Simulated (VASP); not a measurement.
A run of VASP 6.6.1 is set up as follows.

File INCAR:

```
SYSTEM = BaTe
ALGO = Normal
EDIFF = 1E-7
ENCUT = 520
GGA = CA
ISIF = 2
ISMEAR = 1
LASPH = .True.
LCHARG = .False.
LREAL = .False.
LWAVE = .False.
NBANDS = 15
NELM = 100
PREC = Accurate
SIGMA = 0.05
```

KPOINTS

```
k-points
0
Gamma
  11 11 11
  0 0 0
```

File POSCAR:

```
BaTe
1.0
    0.0000000000      3.4100000000      3.4100000000
    3.4100000000      0.0000000000      3.4100000000
    3.4100000000      3.4100000000      0.0000000000
Ba Te
1 1
Direct
    0.0000000000      0.0000000000      0.0000000000
    0.5000000000      0.5000000000      0.5000000000
```

Potentials or basis: VASP PAW LDA potentials, release 64 (Ba_sv, Te).

Run with:

```bash
$ cat potpaw_LDA.64/Ba_sv/POTCAR potpaw_LDA.64/Te/POTCAR > POTCAR
$ mpirun -np 1 vasp_std > vasp.out
```

What does it give for the band gap on the k mesh?

1.23 eV (least direct gap 1.61 eV).

What does it give for the pressure?

1.2 GPa.

Caveat: spin-orbit coupling is left out, which moves the levels of the heavy elements; an odd mesh through Γ misses points on the zone boundary, where band edges can lie. A hybrid or GW would open this gap; LDA tends to underestimate it.

Timing: the LDA single point behind this (2 atoms in its input) took 23 s of wall time on one MPI rank of Intel Xeon 6975P-C (Granite Rapids). The host was shared, so the time is rough.
